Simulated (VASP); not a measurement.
Here is a VASP 6.6.1 calculation.

File INCAR:

```
SYSTEM = Na3V
PREC = Accurate
ENCUT = 500
EDIFF = 1E-6
ISMEAR = 0
SIGMA = 0.1
LREAL = .FALSE.
LASPH = .TRUE.
NELM = 200
ALGO = Normal
ISIF = 2
LWAVE = .FALSE.
LCHARG = .FALSE.
ISPIN = 2
MAGMOM = 0 0 0 3.72
LORBIT = 11
LMAXMIX = 4
GGA = PE
NBANDS = 29
GGA_COMPAT = .FALSE.
KPAR = 4
```

Contents of KPOINTS:

```
Automatic mesh
0
G
  12 12 8
  0 0 0
```

File POSCAR:

```
Na3V
1.0
    5.7136600775      0.0000000000      0.0000000000
   -2.8568300387      4.9481747757      0.0000000000
    0.0000000000      0.0000000000      6.1271020678
Na V
3 1
Direct
    0.0000000000      0.0000000000      0.5000000000
    0.3333333333      0.6666666667      0.0000000000
    0.6666666667      0.3333333333      0.0000000000
    0.0000000000      0.0000000000      0.0000000000
```

Potentials or basis: VASP PAW PBE potentials, release 64 (Na_pv, V_sv).

Run with:

```sh
$ cat potpaw_PBE.64/Na_pv/POTCAR potpaw_PBE.64/V_sv/POTCAR > POTCAR
$ mpirun -np 4 vasp_std > vasp.out
```

What does it give for the net moment?

4.87 μB per cell.

Predict the site moments.

Na +0.03; V +3.25 μB.

The PBE single point behind this (4 atoms in its input) took 4 min of wall time on 4 MPI ranks of Intel Xeon Platinum 8259CL (Skylake/Cascade Lake). The host was shared, so the time is rough.
